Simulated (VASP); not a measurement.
Input of a VASP 6.6.1 run:

File INCAR:

```
SYSTEM = Ag
PREC = Accurate
ENCUT = 520
EDIFF = 1E-6
ISMEAR = 0
SIGMA = 0.15
LREAL = .FALSE.
LASPH = .TRUE.
NELM = 80
ALGO = Fast
ISIF = 2
LWAVE = .FALSE.
LCHARG = .TRUE.
GGA = PE
LELF = .TRUE.
LVHAR = .TRUE.
NBANDS = 12
```

The input KPOINTS:

```
Automatic mesh
0
G
  20 20 20
  0 0 0
```

File POSCAR:

```
Ag
1.0
    0.0000000000      1.9409450000      2.0431000000
    1.9409450000      0.0000000000      2.0431000000
    1.9409450000      1.9409450000      0.0000000000
Ag
1
Direct
    0.0000000000      0.0000000000      0.0000000000
```

Potentials or basis: VASP PAW PBE potentials, release 64 (Ag).

The run is started by

```bash
$ cat potpaw_PBE.64/Ag/POTCAR > POTCAR
$ mpirun -np 1 vasp_std > vasp.out
```

What does it give for the pressure?

20.4 GPa.

Estimate the band gap on the k mesh.

zero (an odd number of electrons rules out a gap without spin polarisation).

Stress tensor (GPa, compression positive):
```
21.59  0.00  0.00
 0.00 21.59  0.00
 0.00  0.00 18.14
```

Caveat: the cell differs from its parent crystal (strain -0.050 along x and y, +0.000 along z); the cell stands under pressure.

Cost: the PBE single point behind this took 2.1 min of wall time on one MPI rank of Intel Xeon Platinum 8375C (Ice Lake). The host was shared with other jobs.
